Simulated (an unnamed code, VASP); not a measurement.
Two plane-wave programs on BN

Contents of INCAR:

```
ALGO     = Normal         # electronic algorithm
EDIFF    = 1E-7           # SCF threshold, eV
EDIFFG   = -0.02          # ionic threshold
ENCUT    = 520            # plane-wave cutoff, eV
GGA      = PE             # functional
IBRION   = 2              # ionic algorithm
ISIF     = 2              # what is computed and relaxed
ISMEAR   = -1             # smearing method
LASPH    = True           # aspherical terms in the spheres
LCHARG   = False          # write CHGCAR
LREAL    = False          # projectors in reciprocal space
LWAVE    = False          # write WAVECAR
NELM     = 80             # most SCF steps
NSW      = 80             # ionic steps
PREC     = Accurate       # precision mode
SIGMA    = 0.02           # smearing width, eV
```

KPOINTS

```
k-points
0
Gamma
  13 13 4
```

POSCAR

```
BN
1.0
    2.4982400000      0.0000000000      0.0000000000
   -1.2491200000      2.1635393048      0.0000000000
    0.0000000000      0.0000000000      6.6357000000
B N
2 2
Direct
    0.3333333333      0.6666666667      0.2500000000
    0.6666666667      0.3333333333      0.7500000000
    0.3333333333      0.6666666667      0.7500000000
    0.6666666667      0.3333333333      0.2500000000
```

Input for the unnamed code:

```yaml
crystal:
  lattice:
    - [2.49824, 0.0, 0.0]
    - [-1.24912, 2.1635393048, 0.0]
    - [0.0, 0.0, 6.6357]
  atoms:
    - { symbol: B, position: [0.3333333333, 0.6666666667, 0.25] }
    - { symbol: B, position: [0.6666666667, 0.3333333333, 0.75] }
    - { symbol: "N", position: [0.3333333333, 0.6666666667, 0.75] }
    - { symbol: "N", position: [0.6666666667, 0.3333333333, 0.25] }
kpoints:
  mp_grid: { grid: [13, 13, 4] }
scf:
  occupations: { method: fermi_dirac, width: 0.02 }
hamiltonian:
  xc: pbe
  pseudopotentials: { kind: paw }
output:
  forces: true
  stress: true
  populations: true
  efg:
    quadrupole_moments_barn: { B: 0.04059, "N": 0.02044 }
    contact_densities: true
relax:
  f_tol: 0.02
  max_steps: 60
```

Alike in both runs: task relaxation of the atoms; functional PBE; k mesh 13 × 13 × 4; occupations fermi-dirac, width 0.02 eV; no spin polarisation.

|  | VASP | unnamed code |
| --- | --- | --- |
| version | VASP 6.6.1 | unnamed code |
| potentials or method | VASP PAW PBE potentials, release 64 (B, N) | plane-wave PAW, scalar-relativistic |
| plane-wave cutoff (eV) | 520 | 420 |
| valence electrons in the cell | 16 | 16 |

```tsv
	VASP	unnamed code	unnamed code less VASP
gap on the k mesh at the Fermi level, each at its own relaxed structure (eV)	4.30	4.31	+0.007
```

The unnamed code's warnings: stress scf threshold loose.

Noted on VASP's run: the relaxation stopped at its first step, so nothing moved.

How long it took:

|  | unnamed code | VASP |
| --- | --- | --- |
| wall time | 4.5 s | not given |
| run on | 1 thread | 1 core |
| processor | Intel Xeon Platinum 8375C (Ice Lake) | AMD EPYC 7R13 (Zen 3) |
| launch command | `dft run input.yaml --threads 1 --pin off --max-ram 3072MiB --backend cpu --events-out ev --progress --plain --runs-dir out` | `mpirun -np 1 vasp_std > vasp.out` |

Each run was timed once on a shared host, so it is rough. The unnamed code's time covers its whole relaxation. The unnamed code was a development build. These times show the scale of the cost.
